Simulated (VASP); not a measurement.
# KBr (I4/mmm) in VASP: notebook

Runs on KBr. Level: r2SCAN. Tasks: single point.

Everything below comes from runs of VASP 6.6.1. Logs are shortened: lines on timing, memory, paths and dates and some standing lists are left out, and cuts for length are marked.

**1. The cell of the first run**

It takes space group I4/mmm (No. 139, tetragonal). Conventional cell: a = 4.540 Å, b = 4.540 Å, c = 6.585 Å, α = 90.00°, β = 90.00°, γ = 90.00°. K (site symmetry 4/mmm) has 6 Br at 3.21 to 3.29 Å within 4.2 Å. Within 4.2 Å of Br (site symmetry 4/mmm) lie 6 K at 3.21 to 3.29 Å.

**2. Single point, r2SCAN (strain -0.0250 x Voigt [1, 1, 0, 0, 0, 0])**

Contents of POSCAR:

```
KBr
1.0
    0.0000000000      3.2101875000      3.2925000000
    3.2101875000      0.0000000000      3.2925000000
    3.2101875000      3.2101875000      0.0000000000
K Br
1 1
Direct
    0.0000000000      0.0000000000      0.0000000000
    0.5000000000      0.5000000000      0.5000000000
```

Contents of INCAR.step1:

```
ALGO = Normal ; EDIFF = 1E-4
ENCUT = 520 ; GGA = PE
ISMEAR = 0 ; LASPH = T
LCHARG = F ; LREAL = F
LWAVE = T ; NBANDS = 15
NELM = 60 ; PREC = Accurate
SIGMA = 0.05
```

Contents of INCAR.step2:

```
ALGO = Normal ; EDIFF = 1E-7
ENCUT = 520 ; ISIF = 2
ISMEAR = 0 ; ISTART = 1
LASPH = T ; LCHARG = T
LELF = T ; LMIXTAU = T
LREAL = F ; LVHAR = T
LWAVE = F ; METAGGA = R2SCAN
NBANDS = 15 ; NELM = 60
PREC = Accurate ; SIGMA = 0.05
```

Contents of KPOINTS:

```
k-points
0
Gamma
  6 6 6
```

Potentials or basis: VASP PAW PBE potentials, release 64 (K_sv, Br).

Run with:

```console
$ cat potpaw_PBE.64/K_sv/POTCAR potpaw_PBE.64/Br/POTCAR > POTCAR
$ cp INCAR.step1 INCAR
$ mpirun -np 1 vasp_std > vasp.out
$ cp INCAR.step2 INCAR
$ mpirun -np 1 vasp_std > vasp.out
```

OUTCAR:

```text
EDIFF = 1E-7
   ENCUT = 520
   ISIF = 2
   ISMEAR = 0
   ISTART = 1
   LASPH = T
   LREAL = F
   METAGGA = R2SCAN
   NELM = 60
   PREC = Accurate

 ion  position               nearest neighbor table
   1  0.000  0.000  0.000-   2 3.21   2 3.21   2 3.21   2 3.21   2 3.29   2 3.29
   2  0.500  0.500  0.500-   1 3.21   1 3.21   1 3.21   1 3.21   1 3.29   1 3.29

  LATTYP: Found a body centered tetragonal cell.
 ALAT       =     4.5398907003
 C/A-ratio  =     1.4504754486

  Lattice vectors:

 A1 = (  -3.2101875000,   0.0000000000,   3.2925000000)
 A2 = (   3.2101875000,   0.0000000000,   3.2925000000)
 A3 = (   0.0000000000,   3.2101875000,  -3.2925000000)

Analysis of symmetry for initial positions (statically):
=====================================================================
 Subroutine PRICEL returns:
 Original cell was already a primitive cell.

 Routine SETGRP: Setting up the symmetry group for a
 body centered tetragonal supercell.

 Subroutine GETGRP returns: Found 16 space group operations
 (whereof 16 operations were pure point group operations)
 out of a pool of 16 trial point group operations.

The static configuration has the point symmetry D_4h.

Analysis of symmetry for dynamics (positions and initial velocities):
=====================================================================
 Subroutine PRICEL returns:
 Original cell was already a primitive cell.

 Routine SETGRP: Setting up the symmetry group for a
 body centered tetragonal supercell.

 Subroutine GETGRP returns: Found 16 space group operations
 (whereof 16 operations were pure point group operations)
 out of a pool of 16 trial point group operations.

The dynamic configuration has the point symmetry D_4h.

 Subroutine INISYM returns: Found 16 space group operations
 (whereof 16 operations are pure point group operations),
 and found     1 'primitive' translations

----------------------------------------------------------------------------------------

                                     Primitive cell

  volume of cell :      67.8604

  direct lattice vectors                    reciprocal lattice vectors
     0.000000000  3.210187500  3.292500000    -0.155754142  0.155754142  0.151860289
     3.210187500  0.000000000  3.292500000     0.155754142 -0.155754142  0.151860289
     3.210187500  3.210187500  0.000000000     0.155754142  0.155754142 -0.151860289

  length of vectors
     4.598462790  4.598462790  4.539890700     0.267544861  0.267544861  0.267544861

  position of ions in fractional coordinates (direct lattice)
     0.000000000  0.000000000  0.000000000
     0.500000000  0.500000000  0.500000000

  ion indices of the primitive-cell ions
   primitive index   ion index
                 1           1
                 2           2

[... 88 lines left out ...]
   IALGO  =     38    algorithm
   IMIX   =      4    mixing-type and parameters
     AMIX     =   0.40;   BMIX     =  1.00
     AMIX_MAG =   1.60;   BMIX_MAG =  1.00
  volume/ion in A,a.u.               =      33.93       228.97
  Fermi-wavevector in a.u.,A,eV,Ry     =   1.011368  1.911209 13.916932  1.022866
  Thomas-Fermi vector in A             =   2.144414
   LORBIT       =      0    0 simple, 1 ext, 2 COOP (PROOUT), +10 PAW based schemes
   METAGGA = R2SCAN    functional components
   LHFCALC =     F    Hartree Fock is set to
   AEXX    =    0.0000 exact exchange contribution
   IVDW    =     0    specifies the selected vdW correction
   LEPSILON=     F    determine dielectric tensor
   LRPA    =     F    only Hartree local field effects (RPA)
 non-spin polarized calculation
 Gauss-broadening in eV      SIGMA  =   0.05
  energy-cutoff  :      520.00
  volume of cell :       67.86
 maximum number of plane-waves:      1856
 NGX is ok and might be reduce to    36

 number of electron      16.0000002 magnetization

 Free energy of the ion-electron system (eV)
  ---------------------------------------------------
  ext. energy  EPLUGINS =         0.00000000
  ---------------------------------------------------
  free energy    TOTEN  =       -23.22937670 eV

  energy without entropy =      -23.22937670  energy(sigma->0) =      -23.22937670

 E-fermi :  -1.5766     XC(G=0):  -7.9994

 val. band max:       -1.9041374947   @ k =   0.0000   0.0000   0.0000
 cond. band min:       3.3360241014   @ k =   0.0000   0.0000   0.0000
 fundamental gap:      5.2401615961
 Fermi energy:        -1.5765626840

 k-point     1 :       0.0000    0.0000    0.0000
  band No.  band energies     occupation
      1     -30.6747      2.00000
      2     -14.7166      2.00000
      3     -13.3867      2.00000
      4     -13.3864      2.00000
      5     -13.3864      2.00000
      6      -1.9254      2.00000
      7      -1.9041      2.00000
      8      -1.9041      2.00000
      9       3.3360      0.00000
     10       6.2163      0.00000
     11       6.3806      0.00000
     12       6.3806      0.00000
     13       7.2847      0.00000
     14       7.4055      0.00000
[... 401 lines left out ...]
      2     -14.6884      2.00000
      3     -13.4587      2.00000
      4     -13.4227      2.00000
      5     -13.3486      2.00000
      6      -2.7829      2.00000
      7      -2.3833      2.00000
      8      -2.2485      2.00000
      9       4.8370      0.00000
     10       6.5412      0.00000
     11       7.9686      0.00000
     12       8.6111      0.00000
     13       8.9719      0.00000
     14       9.5004      0.00000
     15      10.1471      0.00000

 [... further k-points ...]

------------------------ aborting loop because EDIFF is reached ----------------------------------------

  FORCE on cell =-STRESS in cart. coord.  units (eV):
  Direction    XX          YY          ZZ          XY          YZ          ZX
  --------------------------------------------------------------------------------------
  -------------------------------------------------------------------------------------
  Total        0.6623018      0.6623018      0.1792784      0.0000000     -0.0000000     -0.0000000
  in kB       15.6368750     15.6368750      4.2327429      0.0000000     -0.0000000     -0.0000000
  external PRESSURE =      11.8354977 kB  Pullay stress =       0.0000000 kB

 VOLUME and BASIS-vectors are now :
 -----------------------------------------------------------------------------
  energy-cutoff  :      520.00
  volume of cell :       67.86
      direct lattice vectors                 reciprocal lattice vectors
     0.000000000  3.210187500  3.292500000    -0.155754142  0.155754142  0.151860289
     3.210187500  0.000000000  3.292500000     0.155754142 -0.155754142  0.151860289
     3.210187500  3.210187500  0.000000000     0.155754142  0.155754142 -0.151860289

 POSITION                                       TOTAL-FORCE (eV/Angst)
 -----------------------------------------------------------------------------------
      0.00000      0.00000      0.00000        -0.000000     -0.000000     -0.000000
      3.21019      3.21019      3.29250         0.000000      0.000000      0.000000
 -----------------------------------------------------------------------------------
    total drift:                                0.000000      0.000000      0.000000

  FREE ENERGIE OF THE ION-ELECTRON SYSTEM (eV)
  ---------------------------------------------------
  free  energy   TOTEN  =       -23.2293766991 eV

  energy  without entropy=      -23.2293766991  energy(sigma->0) =      -23.22937670
```

OUTCAR.step1:

```text
EDIFF = 1E-4
   ENCUT = 520
   GGA = PE
   ISMEAR = 0
   LASPH = T
[... 654 lines left out ...]
 -----------------------------------------------------------------------------------
      0.00000      0.00000      0.00000         0.000000      0.000000     -0.000000
      3.21019      3.21019      3.29250        -0.000000     -0.000000      0.000000
 -----------------------------------------------------------------------------------
    total drift:                                0.000000      0.000000      0.000000

  FREE ENERGIE OF THE ION-ELECTRON SYSTEM (eV)
  ---------------------------------------------------
  free  energy   TOTEN  =        -6.1786111538 eV

  energy  without entropy=       -6.1786111538  energy(sigma->0) =       -6.17861115
```

Wall time 2.2 min (1 thread of AMD EPYC 9R45 (Zen 5), shared host); peak memory 0.19 GiB.

What came out:

```yaml
Free_energy: -23.2294 eV
Pressure: 1.2 GPa
Band_gap_on_the_k_mesh: 5.24 eV
```

Caveat: the cell differs from its parent crystal (strain -0.0250 x Voigt [1, 1, 0, 0, 0, 0]); the PAW data sets were made with another functional, which shifts forces and pressure a little.

**3. Single point, r2SCAN (strain +0.0250 x Voigt [1, 1, 0, 0, 0, 0])**

Contents of POSCAR:

```
KBr
1.0
    0.0000000000      3.3748125000      3.2925000000
    3.3748125000      0.0000000000      3.2925000000
    3.3748125000      3.3748125000      0.0000000000
K Br
1 1
Direct
    0.0000000000      0.0000000000      0.0000000000
    0.5000000000      0.5000000000      0.5000000000
```

Contents of INCAR.step1:

```
SYSTEM = KBr
PREC = Accurate
ENCUT = 520
ISMEAR = 0
SIGMA = 0.05
LREAL = .False.
LASPH = .True.
NELM = 60
NBANDS = 15
GGA = PE
ALGO = Normal
EDIFF = 1E-4
LWAVE = .True.
LCHARG = .False.
```

Contents of INCAR.step2:

```
SYSTEM = KBr
PREC = Accurate
ENCUT = 520
EDIFF = 1E-6
ISMEAR = 0
SIGMA = 0.05
LREAL = .False.
LASPH = .True.
NELM = 60
ALGO = Normal
ISIF = 2
LWAVE = .False.
LCHARG = .False.
METAGGA = R2SCAN
LMIXTAU = .True.
NBANDS = 15
ISTART = 1
```

Contents of KPOINTS:

```
Automatic mesh
0
Gamma
  6 6 6
  0 0 0
```

Potentials or basis: VASP PAW PBE potentials, release 64 (K_sv, Br).

Run with:

```console
$ cat potpaw_PBE.64/K_sv/POTCAR potpaw_PBE.64/Br/POTCAR > POTCAR
$ cp INCAR.step1 INCAR
$ mpirun -np 1 vasp_std > vasp.out
$ cp INCAR.step2 INCAR
$ mpirun -np 1 vasp_std > vasp.out
```

Wall time 1.9 min (1 thread of AMD EPYC 9R45 (Zen 5), shared host); peak memory 0.2 GiB.

It converged, with:

* Free energy: -23.2412 eV
* Pressure: -0.5 GPa
* Band gap on the k mesh: 4.95 eV

Stress tensor (GPa, compression positive):
```
-0.78  0.00  0.00
 0.00 -0.78  0.00
 0.00  0.00 -0.05
```

Levels at points of the mesh, in eV from the valence-band top:
```tsv
k point	band 4	band 5	band 6	band 7	band 8	band 9	band 10	band 11	band 12	band 13
(0.00, 0.00, 0.00)	-11.69	-11.68	-0.01	-0.01	0.00	4.95	8.17	8.17	8.32	9.12
(0.50, 0.00, 0.00)	-11.69	-11.45	-1.09	-0.30	-0.30	7.03	8.70	10.41	10.42	10.57
(0.50, 0.50, 0.00)	-11.72	-11.72	-0.76	-0.30	-0.30	6.37	7.89	9.97	10.17	10.42
(0.50, 0.00, 0.50)	-11.71	-11.71	-0.79	-0.28	-0.26	6.41	7.86	9.84	10.12	10.41
```

Caveat: the cell differs from its parent crystal (strain +0.0250 x Voigt [1, 1, 0, 0, 0, 0]); the PAW data sets were made with another functional, which shifts forces and pressure a little.
